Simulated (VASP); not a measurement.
# AlAu3 (Im-3m) in VASP: notebook

The runs below take AlAu3 through single point, with PBE.

Program: VASP 6.6.1. These are calculated values, not measurements. Logs are shortened: lines on timing, memory, paths and dates and some standing lists are left out, and cuts for length are marked.

**1. The cell of the first run**

The structure is cubic, space group Im-3m (No. 229). The conventional cell has a = 5.403 Å, b = 5.403 Å, c = 5.403 Å, α = 90.00°, β = 90.00°, γ = 90.00°. Within 3.6 Å of Al (site symmetry m-3m) lie 6 Au at 2.70 Å. Au (site symmetry 4/mmm) has 2 Al at 2.70 Å and 4 Au at 2.70 Å within 3.6 Å.

**2. Single point, PBE**

INCAR reads:

```
PREC = Accurate
ENCUT = 500
EDIFF = 1E-6
ISMEAR = 0
SIGMA = 0.1
LREAL = False
LASPH = True
NELM = 120
ALGO = Normal
ISIF = 2
LWAVE = False
LCHARG = True
GGA = PE
LELF = True
LVHAR = True
NBANDS = 26
GGA_COMPAT = False
```

KPOINTS reads:

```
Automatic mesh
0
Gamma
  12 12 12
```

POSCAR reads:

```
AlAu3
1.0
   -2.7015357309      2.7015357309      2.7015357309
    2.7015357309     -2.7015357309      2.7015357309
    2.7015357309      2.7015357309     -2.7015357309
Al Au
1 3
Direct
    0.0000000000      0.0000000000      0.0000000000
    0.5000000000      0.5000000000      0.0000000000
    0.5000000000      0.0000000000      0.5000000000
    0.0000000000      0.5000000000      0.5000000000
```

Potentials or basis: VASP PAW PBE potentials, release 64 (Al, Au).

Launch:

```sh
> cat potpaw_PBE.64/Al/POTCAR potpaw_PBE.64/Au/POTCAR > POTCAR
> mpirun -np 1 vasp_std > vasp.out
```

OUTCAR:

```text
PREC = Accurate
   ENCUT = 500
   EDIFF = 1E-6
   ISMEAR = 0
   LREAL = False
   LASPH = True
   NELM = 120
   ISIF = 2
   GGA = PE

 ion  position               nearest neighbor table
   1  0.000  0.000  0.000-   2 2.70   3 2.70   4 2.70   4 2.70   3 2.70   2 2.70
   2  0.500  0.500  0.000-   1 2.70   3 2.70   4 2.70   3 2.70   4 2.70   1 2.70
   3  0.500  0.000  0.500-   1 2.70   2 2.70   4 2.70   2 2.70   1 2.70   4 2.70
   4  0.000  0.500  0.500-   1 2.70   2 2.70   3 2.70   1 2.70   2 2.70   3 2.70

  LATTYP: Found a body centered cubic cell.
 ALAT       =     5.4030714618

  Lattice vectors:

 A1 = (  -2.7015357309,   2.7015357309,   2.7015357309)
 A2 = (   2.7015357309,  -2.7015357309,   2.7015357309)
 A3 = (   2.7015357309,   2.7015357309,  -2.7015357309)

Analysis of symmetry for initial positions (statically):
=====================================================================
 Subroutine PRICEL returns:
 Original cell was already a primitive cell.

 Routine SETGRP: Setting up the symmetry group for a
 body centered cubic supercell.

 Subroutine GETGRP returns: Found 48 space group operations
 (whereof 48 operations were pure point group operations)
 out of a pool of 48 trial point group operations.

The static configuration has the point symmetry O_h .

Analysis of symmetry for dynamics (positions and initial velocities):
=====================================================================
 Subroutine PRICEL returns:
 Original cell was already a primitive cell.

 Routine SETGRP: Setting up the symmetry group for a
 body centered cubic supercell.

 Subroutine GETGRP returns: Found 48 space group operations
 (whereof 48 operations were pure point group operations)
 out of a pool of 48 trial point group operations.

The dynamic configuration has the point symmetry O_h .

 Subroutine INISYM returns: Found 48 space group operations
 (whereof 48 operations are pure point group operations),
 and found     1 'primitive' translations

----------------------------------------------------------------------------------------

                                     Primitive cell

  volume of cell :      78.8664

  direct lattice vectors                    reciprocal lattice vectors
    -2.701535731  2.701535731  2.701535731     0.000000000  0.185079914  0.185079914
     2.701535731 -2.701535731  2.701535731     0.185079914  0.000000000  0.185079914
[... 76 lines left out ...]
   ions per type =               1   3
   NGX,Y,Z   is equivalent  to a cutoff of  12.79, 12.79, 12.79 a.u.
   NGXF,Y,Z  is equivalent  to a cutoff of  25.58, 25.58, 25.58 a.u.
 SYSTEM =  unknown system
   PREC   = accura    normal or accurate (medium, high low for compatibility)
   ISTART =      0    job   : 0-new  1-cont  2-samecut
   ICHARG =      2    charge: 1-file 2-atom 10-const
   ISPIN  =      1    spin polarized calculation?
   LNONCOLLINEAR =      F non collinear calculations
   LSORBIT =      F    spin-orbit coupling
   LASPH  =      T    aspherical Exc in radial PAW
   ENCUT  =  500.0 eV  36.75 Ry    6.06 a.u.   8.53  8.53  8.53*2*pi/ulx,y,z
   NELM   =    120;   NELMIN=  2; NELMDL= -5     # of ELM steps
   EDIFF  = 0.1E-05   stopping-criterion for ELM
   LREAL  =      F    real-space projection
[... 7 lines left out ...]
   TEBEG  =    0.0;   TEEND  =   0.0 temperature during run
   PSTRESS=    0.0 pullay stress
   NELECT =      36.0000    total number of electrons
   NUPDOWN=      -1.0000    fix difference up-down
   EMIN   =  10.00;   EMAX   =-10.00  energy-range for DOS
   EFERMI =   0.00;   METHOD = LEGACY
   ISMEAR =     0;   SIGMA  =   0.10  broadening in eV -4-tet -1-fermi 0-gaus
   EFERMI_NEDOS =   21; number of points for ismear=-14 and -15
   IALGO  =     38    algorithm
   IMIX   =      4    mixing-type and parameters
     AMIX     =   0.40;   BMIX     =  1.00
     AMIX_MAG =   1.60;   BMIX_MAG =  1.00
  volume/ion in A,a.u.               =      19.72       133.05
  Fermi-wavevector in a.u.,A,eV,Ry     =   1.260506  2.382011 21.617965  1.588876
  Thomas-Fermi vector in A             =   2.394012
   LORBIT       =      0    0 simple, 1 ext, 2 COOP (PROOUT), +10 PAW based schemes
   GGA     = PE    functional components
   LHFCALC =     F    Hartree Fock is set to
   AEXX    =    0.0000 exact exchange contribution
   IVDW    =     0    specifies the selected vdW correction
   LEPSILON=     F    determine dielectric tensor
   LRPA    =     F    only Hartree local field effects (RPA)
 non-spin polarized calculation
 Gauss-broadening in eV      SIGMA  =   0.10
  energy-cutoff  :      500.00
  volume of cell :       78.87
 maximum number of plane-waves:      2022
 NGX is ok and might be reduce to    36
   NGX = 17   NGY = 17   NGZ = 17

 number of electron      35.9999993 magnetization

 Free energy of the ion-electron system (eV)
  ---------------------------------------------------
  ext. energy  EPLUGINS =         0.00000000
  ---------------------------------------------------
  free energy    TOTEN  =       -13.62415956 eV

  energy without entropy =      -13.61718213  energy(sigma->0) =      -13.62067084

 E-fermi :   7.2664     XC(G=0): -11.1773

 val. band max:        7.2656470922   @ k =  -0.1667   0.1667   0.0833
 cond. band min:       7.2725996681   @ k =   0.2500   0.2500   0.0000
 fundamental gap:      0.0069525759
 Fermi energy:         7.2663913308

 k-point     1 :       0.0000    0.0000    0.0000
  band No.  band energies     occupation
      1      -1.9085      2.00000
      2       0.8150      2.00000
      3       0.8150      2.00000
      4       1.1187      2.00000
      5       1.1187      2.00000
      6       1.1187      2.00000
[... 685 lines left out ...]
     25      15.2999      0.00000
     26      16.8018      0.00000

 [... further k-points ...]
[... 5 lines left out ...]
  --------------------------------------------------------------------------------------
  -------------------------------------------------------------------------------------
  Total       -0.0853639     -0.0853639     -0.0853639     -0.0000000      0.0000000      0.0000000
  in kB       -1.7341748     -1.7341748     -1.7341748     -0.0000000      0.0000000      0.0000000
  external PRESSURE =      -1.7341748 kB  Pullay stress =       0.0000000 kB

 VOLUME and BASIS-vectors are now :
 -----------------------------------------------------------------------------
  energy-cutoff  :      500.00
  volume of cell :       78.87
      direct lattice vectors                 reciprocal lattice vectors
    -2.701535731  2.701535731  2.701535731     0.000000000  0.185079914  0.185079914
     2.701535731 -2.701535731  2.701535731     0.185079914  0.000000000  0.185079914
     2.701535731  2.701535731 -2.701535731     0.185079914  0.185079914  0.000000000

 POSITION                                       TOTAL-FORCE (eV/Angst)
 -----------------------------------------------------------------------------------
      0.00000      0.00000      0.00000         0.000000      0.000000      0.000000
      0.00000      0.00000      2.70154        -0.000000     -0.000000     -0.000000
      0.00000      2.70154      0.00000         0.000000      0.000000     -0.000000
      2.70154      0.00000      0.00000        -0.000000      0.000000      0.000000
 -----------------------------------------------------------------------------------
    total drift:                                0.000000      0.000000     -0.000000

  FREE ENERGIE OF THE ION-ELECTRON SYSTEM (eV)
  ---------------------------------------------------
  free  energy   TOTEN  =       -13.6241595562 eV

  energy  without entropy=      -13.6171821304  energy(sigma->0) =      -13.62067084
```

stdout:

```text
POSCAR found type information on POSCAR AlAu
 POSCAR found :  2 types and       4 ions
 scaLAPACK will be used
 LDA part: xc-table for (Slater+PW92), standard interpolation
 POSCAR, INCAR and KPOINTS ok, starting setup
 FFT: planning ... GRIDC
 FFT: planning ... GRID_SOFT
 FFT: planning ... GRID
 WAVECAR not read
 entering main loop
```

Run time: 1.7 min. Hardware: 1 thread of Intel Xeon 8481C, shared host; peak memory 0.27 GiB.

What came out:

```yaml
Free_energy: -13.6242 eV
Pressure: -0.2 GPa
Band_gap_on_the_k_mesh: zero (bands 18 and 19 overlap by 3.97 eV)
```

Caveat: spin-orbit coupling is left out, which moves the levels of the heavy elements.

**3. Single point, PBE**

INCAR reads:

```
SYSTEM = AlAu3
PREC = Accurate
ENCUT = 500
EDIFF = 1E-6
ISMEAR = 0
SIGMA = 0.1
LREAL = .FALSE.
LASPH = .TRUE.
NELM = 120
ALGO = Normal
ISIF = 2
LWAVE = .FALSE.
LCHARG = .FALSE.
GGA = PE
NBANDS = 26
GGA_COMPAT = .FALSE.
```

KPOINTS reads:

```
Automatic mesh
0
Gamma
  12 12 12
  0.5 0.5 0.5
```

POSCAR is that of step 2.

Potentials or basis: VASP PAW PBE potentials, release 64 (Al, Au).

Launch:

```sh
> cat potpaw_PBE.64/Al/POTCAR potpaw_PBE.64/Au/POTCAR > POTCAR
> mpirun -np 1 vasp_std > vasp.out
```

OUTCAR:

```text
SYSTEM = AlAu3
   PREC = Accurate
   ENCUT = 500
   EDIFF = 1E-6
   ISMEAR = 0
   LREAL = .FALSE.
   LASPH = .TRUE.
   NELM = 120
   ISIF = 2
   GGA = PE

 ion  position               nearest neighbor table
   1  0.000  0.000  0.000-   2 2.70   3 2.70   4 2.70   4 2.70   3 2.70   2 2.70
   2  0.500  0.500  0.000-   1 2.70   3 2.70   4 2.70   3 2.70   4 2.70   1 2.70
   3  0.500  0.000  0.500-   1 2.70   2 2.70   4 2.70   2 2.70   1 2.70   4 2.70
   4  0.000  0.500  0.500-   1 2.70   2 2.70   3 2.70   1 2.70   2 2.70   3 2.70

  LATTYP: Found a body centered cubic cell.
 ALAT       =     5.4030714618

  Lattice vectors:

 A1 = (  -2.7015357309,   2.7015357309,   2.7015357309)
 A2 = (   2.7015357309,  -2.7015357309,   2.7015357309)
 A3 = (   2.7015357309,   2.7015357309,  -2.7015357309)

Analysis of symmetry for initial positions (statically):
=====================================================================
 Subroutine PRICEL returns:
 Original cell was already a primitive cell.

 Routine SETGRP: Setting up the symmetry group for a
 body centered cubic supercell.

 Subroutine GETGRP returns: Found 48 space group operations
 (whereof 48 operations were pure point group operations)
 out of a pool of 48 trial point group operations.

The static configuration has the point symmetry O_h .

Analysis of symmetry for dynamics (positions and initial velocities):
=====================================================================
 Subroutine PRICEL returns:
 Original cell was already a primitive cell.

 Routine SETGRP: Setting up the symmetry group for a
 body centered cubic supercell.

 Subroutine GETGRP returns: Found 48 space group operations
 (whereof 48 operations were pure point group operations)
 out of a pool of 48 trial point group operations.

The dynamic configuration has the point symmetry O_h .

 Subroutine INISYM returns: Found 48 space group operations
 (whereof 48 operations are pure point group operations),
 and found     1 'primitive' translations

[... 114 lines left out ...]
   EFERMI_NEDOS =   21; number of points for ismear=-14 and -15
   IALGO  =     38    algorithm
   IMIX   =      4    mixing-type and parameters
     AMIX     =   0.40;   BMIX     =  1.00
     AMIX_MAG =   1.60;   BMIX_MAG =  1.00
  volume/ion in A,a.u.               =      19.72       133.05
  Fermi-wavevector in a.u.,A,eV,Ry     =   1.260506  2.382011 21.617965  1.588876
  Thomas-Fermi vector in A             =   2.394012
   LORBIT       =      0    0 simple, 1 ext, 2 COOP (PROOUT), +10 PAW based schemes
   GGA     = PE    functional components
   LHFCALC =     F    Hartree Fock is set to
   AEXX    =    0.0000 exact exchange contribution
   IVDW    =     0    specifies the selected vdW correction
   LEPSILON=     F    determine dielectric tensor
   LRPA    =     F    only Hartree local field effects (RPA)
 non-spin polarized calculation
 Gauss-broadening in eV      SIGMA  =   0.10
  energy-cutoff  :      500.00
  volume of cell :       78.87
 maximum number of plane-waves:      2016
 NGX is ok and might be reduce to    36
   NGX = 17   NGY = 17   NGZ = 17

 number of electron      35.9999993 magnetization

 Free energy of the ion-electron system (eV)
  ---------------------------------------------------
  ext. energy  EPLUGINS =         0.00000000
  ---------------------------------------------------
  free energy    TOTEN  =       -13.62961188 eV

  energy without entropy =      -13.62453919  energy(sigma->0) =      -13.62707554

 E-fermi :   7.2299     XC(G=0): -11.1778

 val. band max:        7.2002106884   @ k =  -0.2917   0.2917   0.2083
 cond. band min:       7.2500441253   @ k =   0.2083   0.0417   0.0417
 fundamental gap:      0.0498334368
 Fermi energy:         7.2299323100

 k-point     1 :       0.0417    0.0417    0.0417
  band No.  band energies     occupation
      1      -1.7835      2.00000
      2       0.8644      2.00000
      3       0.8644      2.00000
      4       1.1353      2.00000
      5       1.1753      2.00000
      6       1.1780      2.00000
[... 685 lines left out ...]
     25      15.5708      0.00000
     26      17.7334      0.00000

 [... further k-points ...]
[... 5 lines left out ...]
  --------------------------------------------------------------------------------------
  -------------------------------------------------------------------------------------
  Total       -0.1299385     -0.1299385     -0.1299385      0.0000000     -0.0000000      0.0000000
  in kB       -2.6397096     -2.6397096     -2.6397096      0.0000000     -0.0000000      0.0000000
  external PRESSURE =      -2.6397096 kB  Pullay stress =       0.0000000 kB

 VOLUME and BASIS-vectors are now :
 -----------------------------------------------------------------------------
  energy-cutoff  :      500.00
  volume of cell :       78.87
      direct lattice vectors                 reciprocal lattice vectors
    -2.701535731  2.701535731  2.701535731     0.000000000  0.185079914  0.185079914
     2.701535731 -2.701535731  2.701535731     0.185079914  0.000000000  0.185079914
     2.701535731  2.701535731 -2.701535731     0.185079914  0.185079914  0.000000000

 POSITION                                       TOTAL-FORCE (eV/Angst)
 -----------------------------------------------------------------------------------
      0.00000      0.00000      0.00000         0.000000     -0.000000      0.000000
      0.00000      0.00000      2.70154        -0.000000      0.000000     -0.000000
      0.00000      2.70154      0.00000         0.000000      0.000000     -0.000000
      2.70154      0.00000      0.00000        -0.000000     -0.000000      0.000000
 -----------------------------------------------------------------------------------
    total drift:                                0.000000      0.000000     -0.000000

  FREE ENERGIE OF THE ION-ELECTRON SYSTEM (eV)
  ---------------------------------------------------
  free  energy   TOTEN  =       -13.6296118821 eV

  energy  without entropy=      -13.6245391935  energy(sigma->0) =      -13.62707554
```

OSZICAR:

```text
N       E                     dE             d eps       ncg     rms          rms(c)
DAV:   1     0.190335579877E+03    0.19034E+03   -0.16791E+04  3552   0.122E+03
DAV:   2    -0.988401769312E+01   -0.20022E+03   -0.18852E+03  3854   0.260E+02
DAV:   3    -0.150800448652E+02   -0.51960E+01   -0.51346E+01  4170   0.403E+01
DAV:   4    -0.151205215884E+02   -0.40477E-01   -0.40459E-01  3986   0.390E+00
DAV:   5    -0.151210507627E+02   -0.52917E-03   -0.52916E-03  4058   0.482E-01    0.114E+01
DAV:   6    -0.136921970220E+02    0.14289E+01   -0.51450E+00  3896   0.159E+01    0.772E+00
DAV:   7    -0.136501715166E+02    0.42026E-01   -0.92924E-02  3750   0.175E+00    0.440E+00
DAV:   8    -0.136298729051E+02    0.20299E-01   -0.25380E-02  3818   0.779E-01    0.302E-01
DAV:   9    -0.136296348499E+02    0.23806E-03   -0.11456E-03  3804   0.157E-01    0.720E-02
DAV:  10    -0.136296086075E+02    0.26242E-04   -0.19203E-04  3940   0.789E-02    0.127E-02
DAV:  11    -0.136296110043E+02   -0.23968E-05   -0.46442E-06  3540   0.116E-02    0.786E-03
DAV:  12    -0.136296118821E+02   -0.87783E-06   -0.36811E-07  2094   0.455E-03
   1 F= -.13629612E+02 E0= -.13627076E+02  d E =-.507269E-02
```

It took 80 s on 1 thread of Intel Xeon 8481C, shared host; peak memory 0.27 GiB.

What came out:

```yaml
Free_energy: -13.6296 eV
Pressure: -0.3 GPa
Band_gap_on_the_k_mesh: zero (bands 18 and 19 overlap by 3.56 eV)
```

Caveat: spin-orbit coupling is left out, which moves the levels of the heavy elements.

The gap in the log of VASP goes by the Fermi energy; the results here count the filled bands.